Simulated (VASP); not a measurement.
# Al31CN32 (a cell with a defect) in VASP: single point with PBEsol

Aim: the single point of Al31CN32 (a cell with a defect) with PBEsol.

All numbers are computed with VASP 6.6.1; they aren't measurements. Logs are shortened: lines on timing, memory, paths and dates and some standing lists are left out, and cuts for length are marked.

## (1) The cell of the first run

The cell holds a defect, 64 atoms: a = 8.755 Å, b = 8.755 Å, c = 8.755 Å, α = 90.00°, β = 90.00°, γ = 90.00°.

## (2) Single point, PBEsol

File INCAR:

```
SYSTEM = Al31CN32
PREC = Accurate
ENCUT = 520
EDIFF = 1E-6
ISMEAR = -1
SIGMA = 0.05
LREAL = Auto
LASPH = .True.
NELM = 120
ALGO = Normal
ISIF = 2
LWAVE = .False.
LCHARG = .False.
GGA = PS
NELECT = 258.0
ISYM = 0
NBANDS = 166
GGA_COMPAT = .False.
```

File KPOINTS:

```
Automatic mesh
0
Gamma
  1 1 1
  0.25 0.25 0.25
```

File POSCAR:

```
Al31CN32
1.0
    8.7554440000      0.0000000000      0.0000000000
    0.0000000000      8.7554440000      0.0000000000
    0.0000000000      0.0000000000      8.7554440000
Al C N
31 1 32
Direct
    0.0000000000      0.9991700000      0.9993510000
    0.0024680000      0.9966330000      0.4999050000
    0.0024560000      0.4997530000      0.9968160000
    0.9967140000      0.4995150000      0.4996580000
    0.4994310000      0.9964680000      0.9966500000
    0.4996870000      0.0026080000      0.4996660000
    0.4996870000      0.4995100000      0.0027570000
    0.2513260000      0.2519490000      0.9985780000
    0.2568040000      0.2565110000      0.4968240000
    0.2499020000      0.7494080000      0.0037770000
    0.2550940000      0.7441350000      0.5112850000
    0.7507290000      0.2483940000      0.9984310000
    0.7500180000      0.2491720000      0.4933890000
    0.7470560000      0.7479000000      0.9983030000
    0.7426660000      0.7422740000      0.4964720000
    0.2513140000      0.9983910000      0.2521310000
    0.2499070000      0.0036130000      0.7495700000
    0.2568050000      0.4966750000      0.2566330000
    0.2550410000      0.5110630000      0.7443410000
    0.7507230000      0.9982630000      0.2485620000
    0.7470470000      0.9981210000      0.7480750000
    0.7500060000      0.4932310000      0.2493390000
    0.7426820000      0.4963050000      0.7424230000
    0.0008640000      0.2485470000      0.2486980000
    0.0009650000      0.2519070000      0.7481760000
    0.0009650000      0.7480230000      0.2520780000
    0.9954690000      0.7494460000      0.7496020000
    0.5061580000      0.2492590000      0.2494230000
    0.5025970000      0.2565820000      0.7427690000
    0.5025800000      0.7426110000      0.2567240000
    0.4879330000      0.7434780000      0.7436380000
    0.4395650000      0.5599850000      0.5601050000
    0.1274970000      0.1235030000      0.1236630000
    0.1284780000      0.1294330000      0.6230530000
    0.1284580000      0.6229330000      0.1295680000
    0.1165280000      0.6257900000      0.6259480000
    0.6260410000      0.1188940000      0.1190520000
    0.6261460000      0.1261450000      0.6238080000
    0.6261300000      0.6236660000      0.1262970000
    0.6026570000      0.6114160000      0.6115570000
    0.3760510000      0.3733080000      0.1262120000
    0.3872020000      0.3972230000      0.6129390000
    0.3766350000      0.8712550000      0.1294600000
    0.3737440000      0.8830200000      0.6255490000
    0.8804000000      0.3734380000      0.1191800000
    0.8736850000      0.3731720000      0.6236490000
    0.8760120000      0.8719690000      0.1235070000
    0.8699610000      0.8710690000      0.6229190000
    0.3760460000      0.1260730000      0.3734340000
    0.3766520000      0.1293330000      0.8714090000
    0.3871960000      0.6127950000      0.3973040000
    0.3737220000      0.6254110000      0.8831540000
    0.8804180000      0.1190150000      0.3735630000
    0.8760210000      0.1233420000      0.8721340000
    0.8736680000      0.6235150000      0.3733070000
    0.8699570000      0.6227820000      0.8712340000
    0.1248410000      0.3754560000      0.3755540000
    0.1295800000      0.3777580000      0.8702440000
    0.1295890000      0.8700470000      0.3778910000
    0.1253150000      0.8742360000      0.8743960000
    0.6394670000      0.3601140000      0.3602730000
    0.6241370000      0.3754980000      0.8749840000
    0.6241220000      0.8748130000      0.3756130000
    0.6213290000      0.8695650000      0.8697560000
```

Potentials or basis: VASP PAW PBE potentials, release 64 (Al, C, N).

On the command line:

```bash
> cat potpaw_PBE.64/Al/POTCAR potpaw_PBE.64/C/POTCAR potpaw_PBE.64/N/POTCAR > POTCAR
> mpirun -np 1 vasp_std > vasp.out
```

OUTCAR:

```text
SYSTEM = Al31CN32
   PREC = Accurate
   ENCUT = 520
   EDIFF = 1E-6
   ISMEAR = -1
   LREAL = Auto
   LASPH = .True.
   NELM = 120
   ISIF = 2
   GGA = PS
   NELECT = 258.0
   ISYM = 0

 ion  position               nearest neighbor table
   1  0.000  0.999  0.999-  60 1.90  47 1.90  54 1.90  33 1.90  20 3.09  12 3.09  24 3.09  27 3.09
                            10 3.09  17 3.09  26 3.12  25 3.12  16 3.12   8 3.12  14 3.12  21 3.12
   2  0.002  0.997  0.500-  53 1.87  59 1.90  48 1.93  34 1.93  26 3.07  16 3.07  27 3.08  17 3.08
                            20 3.11  24 3.11  25 3.12  21 3.12  13 3.13  11 3.13  15 3.18   9 3.18
   3  0.002  0.500  0.997-  45 1.87  58 1.90  56 1.93  35 1.93  25 3.07   8 3.07  27 3.08  10 3.08
                            12 3.11  24 3.11  26 3.12  14 3.12  22 3.13  19 3.13  18 3.18  23 3.18
   4  0.997  0.500  0.500-  36 1.88  46 1.89  55 1.89  57 1.90  26 3.07  25 3.07  23 3.08  15 3.08
                            22 3.08  13 3.08  27 3.09  24 3.11   9 3.12  18 3.12  11 3.12  19 3.12
   5  0.499  0.996  0.997-  37 1.88  64 1.90  43 1.93  50 1.93  21 3.07  14 3.07  10 3.08  17 3.08
                            20 3.12  12 3.12   8 3.12  16 3.12  28 3.13  31 3.13  30 3.18  29 3.18
   6  0.500  0.003  0.500-  44 1.88  49 1.89  38 1.89  63 1.90  21 3.07  16 3.07   9 3.08  13 3.08
                            28 3.08  29 3.08  17 3.09  20 3.11  30 3.12  11 3.12  31 3.12  15 3.12
   7  0.500  0.500  0.003-  52 1.88  41 1.89  39 1.89  62 1.90  14 3.07   8 3.07  18 3.08  22 3.08
                            28 3.08  30 3.08  10 3.09  12 3.11  29 3.12  19 3.12  31 3.12  23 3.12
   8  0.251  0.252  0.999-  41 1.89  50 1.90  58 1.90  33 1.91   7 3.07   3 3.07  17 3.08  24 3.10
                            25 3.10  18 3.11   5 3.12   1 3.12  28 3.13  16 3.14  29 3.14  19 3.18
   9  0.257  0.257  0.497-  57 1.88  49 1.89  34 1.93  42 1.96  18 2.97  29 3.04  28 3.08   6 3.08
[... 30 lines left out ...]
                            20 3.10   8 3.10  16 3.10   4 3.11   3 3.11   2 3.11   9 3.12  18 3.12
  25  0.001  0.252  0.748-  46 1.89  34 1.90  58 1.90  54 1.91   4 3.07   3 3.07  17 3.08  12 3.10
                             8 3.10  23 3.11   2 3.12   1 3.12  13 3.13   9 3.14  21 3.14  19 3.18
  26  0.001  0.748  0.252-  55 1.89  35 1.90  59 1.90  47 1.91   4 3.07   2 3.07  10 3.08  20 3.10
                            16 3.10  15 3.11   3 3.12   1 3.12  22 3.13  18 3.14  14 3.14  11 3.18
  27  0.995  0.749  0.750-  36 1.86  56 1.89  48 1.89  60 1.92   2 3.08   3 3.08  21 3.08  14 3.08
                            11 3.09  19 3.09   1 3.09   4 3.09  23 3.13  15 3.13  17 3.15  10 3.15
  28  0.506  0.249  0.249-  61 1.80  49 1.91  41 1.91  37 1.93  22 3.02  13 3.02  20 3.07  12 3.07
                             9 3.08  18 3.08   6 3.08   7 3.08   5 3.13   8 3.13  16 3.13
  29  0.503  0.257  0.743-  62 1.89  38 1.89  50 1.93  42 1.96  23 2.97   9 3.04  13 3.08   6 3.08
                            19 3.11  21 3.12   7 3.12  12 3.12  17 3.13   8 3.14   5 3.18
  30  0.503  0.743  0.257-  63 1.89  39 1.89  43 1.93  51 1.96  15 2.97  18 3.04  22 3.08   7 3.08
                            11 3.11  14 3.11   6 3.12  20 3.12  10 3.13  16 3.14   5 3.18
  31  0.488  0.743  0.744-  52 1.89  44 1.89  40 1.92  64 1.95  32 2.31  11 2.88  19 2.88  17 3.09
                            10 3.09  15 3.11  23 3.11   7 3.12   6 3.12   5 3.13  21 3.18  14 3.18
  32  0.440  0.560  0.560-  40 1.56  42 1.57  51 1.57  31 2.31  11 2.32  19 2.32
  33  0.127  0.124  0.124-   1 1.90  24 1.90   8 1.91  16 1.91
  34  0.128  0.129  0.623-  17 1.89  25 1.90   9 1.93   2 1.93
  35  0.128  0.623  0.130-  10 1.89  26 1.90  18 1.93   3 1.93
  36  0.117  0.626  0.626-  27 1.86   4 1.88  11 1.89  19 1.89
  37  0.626  0.119  0.119-   5 1.88  12 1.90  20 1.90  28 1.93
  38  0.626  0.126  0.624-  29 1.89  21 1.89   6 1.89  13 1.91
[... 20 lines left out ...]
  59  0.130  0.870  0.378-   2 1.90  16 1.90  26 1.90  11 1.95
  60  0.125  0.874  0.874-   1 1.90  17 1.92  10 1.92  27 1.92
  61  0.639  0.360  0.360-  22 1.80  13 1.80  28 1.80
  62  0.624  0.375  0.875-  23 1.88  29 1.89   7 1.90  12 1.91
  63  0.624  0.875  0.376-  15 1.88  30 1.89   6 1.90  20 1.91
  64  0.621  0.870  0.870-   5 1.90  14 1.90  21 1.90  31 1.95

IMPORTANT INFORMATION: All symmetrisations will be switched off!
NOSYMM: (Re-)initialisation of all symmetry stuff for point group C_1.

----------------------------------------------------------------------------------------

                                     Primitive cell

  volume of cell :     671.1731

  direct lattice vectors                    reciprocal lattice vectors
     8.755444000  0.000000000  0.000000000     0.114214653  0.000000000  0.000000000
     0.000000000  8.755444000  0.000000000     0.000000000  0.114214653  0.000000000
     0.000000000  0.000000000  8.755444000     0.000000000  0.000000000  0.114214653

  length of vectors
     8.755444000  8.755444000  8.755444000     0.114214653  0.114214653  0.114214653

  position of ions in fractional coordinates (direct lattice)
     0.000000000  0.999170000  0.999351000
[... 163 lines left out ...]
   k-points           NKPTS =      4   k-points in BZ     NKDIM =      4   number of bands    NBANDS=    166
   number of dos      NEDOS =    301   number of ions     NIONS =     64
   total plane-waves  NPLWV = 343000
   dimension x,y,z NGX =    70 NGY =   70 NGZ =   70
   dimension x,y,z NGXF=   140 NGYF=  140 NGZF=  140
   ions per type =              31   1  32
   NGX,Y,Z   is equivalent  to a cutoff of  13.29, 13.29, 13.29 a.u.
   NGXF,Y,Z  is equivalent  to a cutoff of  26.58, 26.58, 26.58 a.u.
 SYSTEM =  Al31CN32
   PREC   = accura    normal or accurate (medium, high low for compatibility)
   ISTART =      0    job   : 0-new  1-cont  2-samecut
   ICHARG =      2    charge: 1-file 2-atom 10-const
   ISPIN  =      1    spin polarized calculation?
   LNONCOLLINEAR =      F non collinear calculations
   LSORBIT =      F    spin-orbit coupling
   LASPH  =      T    aspherical Exc in radial PAW
   ENCUT  =  520.0 eV  38.22 Ry    6.18 a.u.  16.28 16.28 16.28*2*pi/ulx,y,z
   NELM   =    120;   NELMIN=  2; NELMDL= -5     # of ELM steps
   EDIFF  = 0.1E-05   stopping-criterion for ELM
   LREAL  =      T    real-space projection
   EDIFFG = 0.1E-04   stopping-criterion for IOM
   NSW    =      0    number of steps for IOM
   IBRION =     -1    ionic relax: 0-MD 1-quasi-New 2-CG
   NFREE  =      0    steps in history (QN), initial steepest desc. (CG)
   ISIF   =      2    stress and relaxation
   ISYM   =      0    0-nonsym 1-usesym 2-fastsym
   POTIM  = 0.5000    time-step for ionic-motion
   TEBEG  =    0.0;   TEEND  =   0.0 temperature during run
   PSTRESS=    0.0 pullay stress
   NELECT =     258.0000    total number of electrons
   NUPDOWN=      -1.0000    fix difference up-down
   EMIN   =  10.00;   EMAX   =-10.00  energy-range for DOS
   EFERMI =   0.00;   METHOD = LEGACY
   ISMEAR =    -1;   SIGMA  =   0.05  broadening in eV -4-tet -1-fermi 0-gaus
   EFERMI_NEDOS =   21; number of points for ismear=-14 and -15
   IALGO  =     38    algorithm
   IMIX   =      4    mixing-type and parameters
     AMIX     =   0.40;   BMIX     =  1.00
     AMIX_MAG =   1.60;   BMIX_MAG =  1.00
  volume/ion in A,a.u.               =      10.49        70.77
  Fermi-wavevector in a.u.,A,eV,Ry     =   1.190337  2.249411 19.278121  1.416902
  Thomas-Fermi vector in A             =   2.326424
   LORBIT       =      0    0 simple, 1 ext, 2 COOP (PROOUT), +10 PAW based schemes
   GGA     = PS    functional components
   LHFCALC =     F    Hartree Fock is set to
   AEXX    =    0.0000 exact exchange contribution
   IVDW    =     0    specifies the selected vdW correction
   LEPSILON=     F    determine dielectric tensor
   LRPA    =     F    only Hartree local field effects (RPA)
 non-spin polarized calculation
  energy-cutoff  :      520.00
  volume of cell :      671.17
 maximum number of plane-waves:     18052
 NGX is ok and might be reduce to    70

 number of electron     257.9999988 magnetization

 Free energy of the ion-electron system (eV)
  ---------------------------------------------------
  ext. energy  EPLUGINS =         0.00000000
  ---------------------------------------------------
  free energy    TOTEN  =      -489.39993960 eV

  energy without entropy =     -489.39993959  energy(sigma->0) =     -489.39993959

 E-fermi :   8.6902     XC(G=0): -11.1001

 val. band max:        7.6501481993   @ k =  -0.2500   0.2500   0.2500
 cond. band min:       9.7614233923   @ k =   0.2500  -0.2500   0.2500
 fundamental gap:      2.1112751930
 Fermi energy:         8.6901774752

 k-point     1 :       0.2500    0.2500    0.2500
  band No.  band energies     occupation
      1     -10.2301      2.00000
      2      -8.9043      2.00000
      3      -8.5094      2.00000
      4      -8.4243      2.00000
      5      -8.2324      2.00000
      6      -8.0308      2.00000
[... 565 lines left out ...]
    140      11.3835      0.00000
    141      11.4884      0.00000
 [bands above 141 left out]

------------------------ aborting loop because EDIFF is reached ----------------------------------------

  FORCE on cell =-STRESS in cart. coord.  units (eV):
  Direction    XX          YY          ZZ          XY          YZ          ZX
  --------------------------------------------------------------------------------------
  -------------------------------------------------------------------------------------
  Total        1.8081274      1.7204211      1.7197399     -7.5326727      6.7698786     -7.5811951
  in kB        4.3162351      4.1068686      4.1052426    -17.9814684     16.1605798    -18.0972978
  external PRESSURE =       4.1761154 kB  Pullay stress =       0.0000000 kB

 VOLUME and BASIS-vectors are now :
 -----------------------------------------------------------------------------
  energy-cutoff  :      520.00
  volume of cell :      671.17
      direct lattice vectors                 reciprocal lattice vectors
     8.755444000  0.000000000  0.000000000     0.114214653  0.000000000  0.000000000
     0.000000000  8.755444000  0.000000000     0.000000000  0.114214653  0.000000000
     0.000000000  0.000000000  8.755444000     0.000000000  0.000000000  0.114214653

 POSITION                                       TOTAL-FORCE (eV/Angst)
 -----------------------------------------------------------------------------------
      0.00000      8.74818      8.74976         0.022952      0.026575      0.024429
      0.02161      8.72596      4.37689         0.030683      0.016358      0.022831
      0.02150      4.37556      8.72757         0.029930      0.025664      0.015358
      8.72667      4.37348      4.37473         0.031506      0.023858      0.021985
      4.37274      8.72452      8.72611         0.013074      0.022194      0.021080
      4.37498      0.02283      4.37480         0.028269      0.019366      0.019405
[... 56 lines left out ...]
      5.46447      7.65938      3.28866        -0.019069     -0.004902     -0.026229
      5.44001      7.61343      7.61510        -0.000870     -0.018352     -0.022041
 -----------------------------------------------------------------------------------
    total drift:                                0.014344     -0.020408     -0.026369

  FREE ENERGIE OF THE ION-ELECTRON SYSTEM (eV)
  ---------------------------------------------------
  free  energy   TOTEN  =      -489.3999395959 eV

  energy  without entropy=     -489.3999395924  energy(sigma->0) =     -489.39993959
```

Run time: 15 min. Hardware: 1 thread of Oxide Virtual Turin-like, shared host; peak memory 0.8 GiB.

Results:

- Free energy: -489.3999 eV
- Largest force: 0.109 eV/Å

Forces on the atoms (eV/Å):
```
Al   0.023  0.027  0.024
Al   0.031  0.016  0.023
Al   0.030  0.026  0.015
Al   0.032  0.024  0.022
Al   0.013  0.022  0.021
Al   0.028  0.019  0.019
Al   0.028  0.025  0.019
Al   0.017  0.025  0.017
Al   0.029  0.032  0.018
Al   0.011  0.016  0.021
Al   0.003  0.032  0.002
Al   0.014  0.027  0.018
Al   0.024  0.009  0.037
Al   0.017  0.018  0.026
Al   0.016  0.013  0.027
Al   0.018  0.020  0.020
Al   0.012  0.024  0.016
Al   0.028  0.023  0.030
Al   0.006  0.011  0.030
Al   0.014  0.019  0.024
Al   0.018  0.027  0.017
Al   0.023  0.041  0.006
Al   0.015  0.029  0.015
Al   0.023  0.017  0.016
Al   0.024  0.019  0.016
Al   0.023  0.016  0.015
Al   0.014  0.017  0.018
Al   0.001  0.011  0.009
Al   0.012  0.023  0.016
Al   0.012  0.016  0.020
Al   0.013  0.006  0.005
C    0.009  0.007  0.008
N   -0.026 -0.025 -0.024
N   -0.033 -0.034 -0.017
N   -0.031 -0.021 -0.032
N   -0.025 -0.046 -0.043
N   -0.023 -0.012 -0.012
N   -0.010 -0.032 -0.021
N   -0.010 -0.025 -0.031
N    0.006  0.077  0.078
N   -0.025 -0.027 -0.012
N   -0.041 -0.052 -0.074
N   -0.018 -0.027 -0.013
N    0.011 -0.029  0.009
N   -0.018 -0.017 -0.014
N   -0.025 -0.020 -0.010
N   -0.019 -0.022 -0.024
N   -0.005 -0.019 -0.010
N   -0.025 -0.014 -0.022
N   -0.019 -0.017 -0.028
N   -0.039 -0.075 -0.045
N    0.013  0.004 -0.027
N   -0.019 -0.014 -0.012
N   -0.020 -0.024 -0.023
N   -0.024 -0.013 -0.016
N   -0.003 -0.014 -0.021
N   -0.029 -0.017 -0.010
N   -0.014 -0.011 -0.040
N   -0.013 -0.038 -0.002
N   -0.020 -0.019 -0.021
N   -0.034 -0.017 -0.015
N   -0.019 -0.033 -0.008
N   -0.019 -0.005 -0.026
N   -0.001 -0.018 -0.022
```

Levels at points of the mesh, in eV from the Fermi level:
```
           k point  band 127  band 128  band 129  band 130  band 131  band 132
(0.25, 0.25, 0.25)     -2.99     -1.82     -1.05      1.07      1.12      1.21
```

Caveat: the cell carries a net charge on a neutralising background, which shifts energy and pressure; the cell is charged against a uniform background, so pressure and absolute levels hang on convention; the PAW data sets were made with another functional, which shifts forces and pressure a little.
